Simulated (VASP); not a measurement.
# MnSb (P6_3/mmc) in VASP: a series of runs

MnSb is run at these levels: PBE; tasks: single point.

Everything below comes from runs of VASP 6.6.1. Logs are shortened: lines on timing, memory, paths and dates and some standing lists are left out, and cuts for length are marked.

## Step 1: The cell of the first run

The structure is hexagonal, space group P6_3/mmc (No. 194). Conventional cell: a = 4.130 Å, b = 4.130 Å, c = 5.800 Å, α = 90.00°, β = 90.00°, γ = 120.00°. Within 3.7 Å of Mn (site symmetry -3m) lie 6 Sb at 2.79 Å and 2 Mn at 2.90 Å. Within 3.8 Å of Sb (site symmetry -6m2) lie 6 Mn at 2.79 Å and 6 Sb at 3.75 Å.

## Step 2: Single point, PBE, collinear spin

INCAR

```
PREC = Accurate
ENCUT = 500
EDIFF = 1E-6
ISMEAR = 0
SIGMA = 0.1
LREAL = F
LASPH = T
NELM = 200
ALGO = Normal
ISIF = 2
LWAVE = F
LCHARG = F
ISPIN = 2
MAGMOM = 3.77 3.77 -0.14 -0.14
LORBIT = 11
LMAXMIX = 4
GGA = PE
NBANDS = 30
GGA_COMPAT = F
```

KPOINTS

```
Automatic mesh
0
Gamma
  3 3 1
```

POSCAR

```
MnSb
1.0
    4.1299978706      0.0000000000      0.0000000000
   -2.0649989353      3.5766830735      0.0000000000
    0.0000000000      0.0000000000      5.8000000000
Mn Sb
2 2
Direct
    0.0000000000      0.0000000000      0.0000000000
    0.0000000000      0.0000000000      0.5000000000
    0.3333333333      0.6666666667      0.2500000000
    0.6666666667      0.3333333333      0.7500000000
```

Potentials or basis: VASP PAW PBE potentials, release 64 (Mn_pv, Sb).

On the command line:

```sh
cat potpaw_PBE.64/Mn_pv/POTCAR potpaw_PBE.64/Sb/POTCAR > POTCAR
mpirun -np 1 vasp_std > vasp.out
```

OUTCAR:

```text
PREC = Accurate
   ENCUT = 500
   EDIFF = 1E-6
   ISMEAR = 0
   LREAL = F
   LASPH = T
   NELM = 200
   ISIF = 2
   ISPIN = 2
   LORBIT = 11
   GGA = PE

 ion  position               nearest neighbor table
   1  0.000  0.000  0.000-   3 2.79   4 2.79   3 2.79   4 2.79   4 2.79   3 2.79   2 2.90   2 2.90

   2  0.000  0.000  0.500-   3 2.79   4 2.79   3 2.79   4 2.79   4 2.79   3 2.79   1 2.90   1 2.90

   3  0.333  0.667  0.250-   1 2.79   2 2.79   1 2.79   2 2.79   1 2.79   2 2.79   4 3.75   4 3.75
                             4 3.75   4 3.75   4 3.75   4 3.75
   4  0.667  0.333  0.750-   1 2.79   2 2.79   1 2.79   2 2.79   1 2.79   2 2.79   3 3.75   3 3.75
                             3 3.75   3 3.75   3 3.75   3 3.75

  LATTYP: Found a hexagonal cell.
 ALAT       =     4.1299978706
 C/A-ratio  =     1.4043590776

  Lattice vectors:

 A1 = (   4.1299978706,   0.0000000000,   0.0000000000)
 A2 = (  -2.0649989353,   3.5766830735,   0.0000000000)
 A3 = (   0.0000000000,   0.0000000000,   5.8000000000)

Analysis of symmetry for initial positions (statically):
=====================================================================
 Subroutine PRICEL returns:
 Original cell was already a primitive cell.

 Routine SETGRP: Setting up the symmetry group for a
 hexagonal supercell.

 Subroutine GETGRP returns: Found 24 space group operations
 (whereof 12 operations were pure point group operations)
 out of a pool of 24 trial point group operations.

The static configuration has the point symmetry D_3d.
 The point group associated with its full space group is D_6h.

Analysis of symmetry for dynamics (positions and initial velocities):
=====================================================================
 Subroutine PRICEL returns:
 Original cell was already a primitive cell.

 Routine SETGRP: Setting up the symmetry group for a
 hexagonal supercell.

 Subroutine GETGRP returns: Found 24 space group operations
 (whereof 12 operations were pure point group operations)
 out of a pool of 24 trial point group operations.

The dynamic configuration has the point symmetry D_3d.
 The point group associated with its full space group is D_6h.

Analysis of structural, dynamic, and magnetic symmetry:
=====================================================================
 Subroutine PRICEL returns:
 Original cell was already a primitive cell.

 Routine SETGRP: Setting up the symmetry group for a
 hexagonal supercell.

 Subroutine GETGRP returns: Found 24 space group operations
 (whereof 12 operations were pure point group operations)
 out of a pool of 24 trial point group operations.

The overall configuration has the point symmetry D_3d.
 The point group associated with its full space group is D_6h.

 Subroutine INISYM returns: Found 24 space group operations
 (whereof 12 operations are pure point group operations),
 and found     1 'primitive' translations

----------------------------------------------------------------------------------------

                                     Primitive cell

  volume of cell :      85.6758

  direct lattice vectors                    reciprocal lattice vectors
     4.129997871  0.000000000  0.000000000     0.242130875  0.139794326  0.000000000
    -2.064998935  3.576683073  0.000000000     0.000000000  0.279588652  0.000000000
     0.000000000  0.000000000  5.800000000     0.000000000  0.000000000  0.172413793

  length of vectors
     4.129997871  4.129997871  5.800000000     0.279588652  0.279588652  0.172413793

  position of ions in fractional coordinates (direct lattice)
     0.000000000  0.000000000  0.000000000
     0.000000000  0.000000000  0.500000000
     0.333333333  0.666666667  0.250000000
     0.666666667  0.333333333  0.750000000

  ion indices of the primitive-cell ions
   primitive index   ion index
                 1           1
                 2           2
                 3           3
                 4           4

----------------------------------------------------------------------------------------

 KPOINTS: Automatic mesh

Automatic generation of k-mesh.
 Grid dimensions read from file:
 generate k-points for:    3    3    1

 Generating k-lattice:

  Cartesian coordinates                     Fractional coordinates (reciprocal lattice)
     0.080710292  0.046598109  0.000000000     0.333333333  0.000000000  0.000000000
     0.000000000  0.093196217  0.000000000     0.000000000  0.333333333  0.000000000
     0.000000000  0.000000000  0.172413793     0.000000000  0.000000000  1.000000000

  Length of vectors
     0.093196217  0.093196217  0.172413793

  Shift w.r.t. Gamma in fractional coordinates (k-lattice)
     0.000000000  0.000000000  0.000000000

 Subroutine IBZKPT returns following result:
 ===========================================

 Found      3 irreducible k-points:

 Following reciprocal coordinates:
            Coordinates               Weight
  0.000000  0.000000  0.000000      1.000000
  0.333333 -0.000000  0.000000      6.000000
  0.333333  0.333333  0.000000      2.000000
   k-points           NKPTS =      3   k-points in BZ     NKDIM =      3   number of bands    NBANDS=     30
   number of dos      NEDOS =    301   number of ions     NIONS =      4
   total plane-waves  NPLWV =  37800
   dimension x,y,z NGX =    30 NGY =   30 NGZ =   42
   dimension x,y,z NGXF=    60 NGYF=   60 NGZF=   84
   ions per type =               2   2
   NGX,Y,Z   is equivalent  to a cutoff of  12.08, 12.08, 12.04 a.u.
   NGXF,Y,Z  is equivalent  to a cutoff of  24.15, 24.15, 24.08 a.u.
 SYSTEM =  unknown system
   PREC   = accura    normal or accurate (medium, high low for compatibility)
   ISTART =      0    job   : 0-new  1-cont  2-samecut
   ICHARG =      2    charge: 1-file 2-atom 10-const
   ISPIN  =      2    spin polarized calculation?
   LNONCOLLINEAR =      F non collinear calculations
   LSORBIT =      F    spin-orbit coupling
   LASPH  =      T    aspherical Exc in radial PAW
   ENCUT  =  500.0 eV  36.75 Ry    6.06 a.u.   7.53  7.53 10.57*2*pi/ulx,y,z
   NELM   =    200;   NELMIN=  2; NELMDL= -5     # of ELM steps
   EDIFF  = 0.1E-05   stopping-criterion for ELM
   LREAL  =      F    real-space projection
   EDIFFG = 0.1E-04   stopping-criterion for IOM
   NSW    =      0    number of steps for IOM
   IBRION =     -1    ionic relax: 0-MD 1-quasi-New 2-CG
   NFREE  =      0    steps in history (QN), initial steepest desc. (CG)
   ISIF   =      2    stress and relaxation
   ISYM   =      2    0-nonsym 1-usesym 2-fastsym
   POTIM  = 0.5000    time-step for ionic-motion
   TEBEG  =    0.0;   TEEND  =   0.0 temperature during run
   PSTRESS=    0.0 pullay stress
   NELECT =      36.0000    total number of electrons
   NUPDOWN=      -1.0000    fix difference up-down
   EMIN   =  10.00;   EMAX   =-10.00  energy-range for DOS
   EFERMI =   0.00;   METHOD = LEGACY
   ISMEAR =     0;   SIGMA  =   0.10  broadening in eV -4-tet -1-fermi 0-gaus
   EFERMI_NEDOS =   21; number of points for ismear=-14 and -15
   IALGO  =     38    algorithm
   IMIX   =      4    mixing-type and parameters
     AMIX     =   0.40;   BMIX     =  1.00
     AMIX_MAG =   1.60;   BMIX_MAG =  1.00
  volume/ion in A,a.u.               =      21.42       144.54
  Fermi-wavevector in a.u.,A,eV,Ry     =   1.226186  2.317155 20.456785  1.503531
  Thomas-Fermi vector in A             =   2.361196
   LORBIT       =     11    0 simple, 1 ext, 2 COOP (PROOUT), +10 PAW based schemes
   GGA     = PE    functional components
   LHFCALC =     F    Hartree Fock is set to
   AEXX    =    0.0000 exact exchange contribution
   IVDW    =     0    specifies the selected vdW correction
   LEPSILON=     F    determine dielectric tensor
   LRPA    =     F    only Hartree local field effects (RPA)
 spin polarized calculation
 Gauss-broadening in eV      SIGMA  =   0.10
  energy-cutoff  :      500.00
  volume of cell :       85.68
 maximum number of plane-waves:      2187
 NGX is ok and might be reduce to    30

 number of electron      36.0000014 magnetization       7.0770228

 Free energy of the ion-electron system (eV)
  ---------------------------------------------------
  ext. energy  EPLUGINS =         0.00000000
  ---------------------------------------------------
  free energy    TOTEN  =       -26.54298566 eV

  energy without entropy =      -26.52786364  energy(sigma->0) =      -26.53542465

 E-fermi :   7.3991     XC(G=0): -10.6508

 val. band max:        7.3374816851   @ k =   0.3333  -0.0000   0.0000
 cond. band min:       7.5014100665   @ k =   0.3333   0.3333   0.0000
 fundamental gap:      0.1639283814
 Fermi energy:         7.3991163862

 spin component 1

 k-point     1 :       0.0000    0.0000    0.0000
  band No.  band energies     occupation
      1     -42.4613      1.00000
      2     -42.4613      1.00000
      3     -42.4542      1.00000
      4     -42.4542      1.00000
      5     -42.2918      1.00000
      6     -42.2161      1.00000
[... 88 lines left out ...]
     29      16.4761      0.00000
     30      17.4813      0.00000
 Fermi energy:         7.3991163862

 spin component 2

 k-point     1 :       0.0000    0.0000    0.0000
  band No.  band energies     occupation
      1     -38.7123      1.00000
      2     -38.7123      1.00000
      3     -38.7036      1.00000
      4     -38.7036      1.00000
      5     -38.6615      1.00000
      6     -38.5702      1.00000
[... 88 lines left out ...]
     29      16.5868      0.00000
     30      18.0166      0.00000

------------------------ aborting loop because EDIFF is reached ----------------------------------------

  FORCE on cell =-STRESS in cart. coord.  units (eV):
  Direction    XX          YY          ZZ          XY          YZ          ZX
  --------------------------------------------------------------------------------------
  -------------------------------------------------------------------------------------
  Total       -2.3724770     -2.3724770     -0.2741690     -0.0000000      0.0000000      0.0000000
  in kB      -44.3664120    -44.3664120     -5.1270862     -0.0000000      0.0000000      0.0000000
  external PRESSURE =     -31.2866367 kB  Pullay stress =       0.0000000 kB

 VOLUME and BASIS-vectors are now :
 -----------------------------------------------------------------------------
  energy-cutoff  :      500.00
  volume of cell :       85.68
      direct lattice vectors                 reciprocal lattice vectors
     4.129997871  0.000000000  0.000000000     0.242130875  0.139794326  0.000000000
    -2.064998935  3.576683073  0.000000000     0.000000000  0.279588652  0.000000000
     0.000000000  0.000000000  5.800000000     0.000000000  0.000000000  0.172413793

 POSITION                                       TOTAL-FORCE (eV/Angst)
 -----------------------------------------------------------------------------------
      0.00000      0.00000      0.00000        -0.000000      0.000000     -0.000000
      0.00000      0.00000      2.90000        -0.000000      0.000000     -0.000000
     -0.00000      2.38446      1.45000        -0.000000      0.000000      0.000000
      2.06500      1.19223      4.35000         0.000000     -0.000000      0.000000
 -----------------------------------------------------------------------------------
    total drift:                                0.000000      0.000000      0.000000

  FREE ENERGIE OF THE ION-ELECTRON SYSTEM (eV)
  ---------------------------------------------------
  free  energy   TOTEN  =       -26.5429856640 eV

  energy  without entropy=      -26.5278636362  energy(sigma->0) =      -26.53542465

 total charge

# of ion       s       p       d       tot
------------------------------------------
    1        0.261   6.224   5.009  11.493
    2        0.261   6.224   5.009  11.493
    3        1.141   1.267   0.040   2.449
    4        1.141   1.267   0.040   2.449
--------------------------------------------------
tot          2.804  14.983  10.098  27.885

 magnetization (x)

# of ion       s       p       d       tot
------------------------------------------
    1        0.028   0.040   3.447   3.515
    2        0.028   0.040   3.447   3.515
    3        0.011  -0.102   0.006  -0.086
    4        0.011  -0.102   0.006  -0.086
--------------------------------------------------
tot          0.077  -0.123   6.905   6.859
```

Run time: 32 s. Hardware: 1 thread of Intel Xeon 8259CL, shared host; peak memory 0.18 GiB.

Results:

| Property | Result |
| --- | --- |
| Free energy | -26.5430 eV |
| Pressure | -3.1 GPa |
| Net moment | 7.08 μB per cell |
| Site moments | Mn +3.52; Sb -0.09 μB |
| Valence electrons inside the program's atomic spheres | Mn 11.49; Sb 2.45 |

Caveat: the k points lie up to 1.08 Å⁻¹ apart, too coarse for converged energies, forces and pressures; spin-orbit coupling is left out, which moves the levels of the heavy elements.

(Part 1 of 2 ends here.)
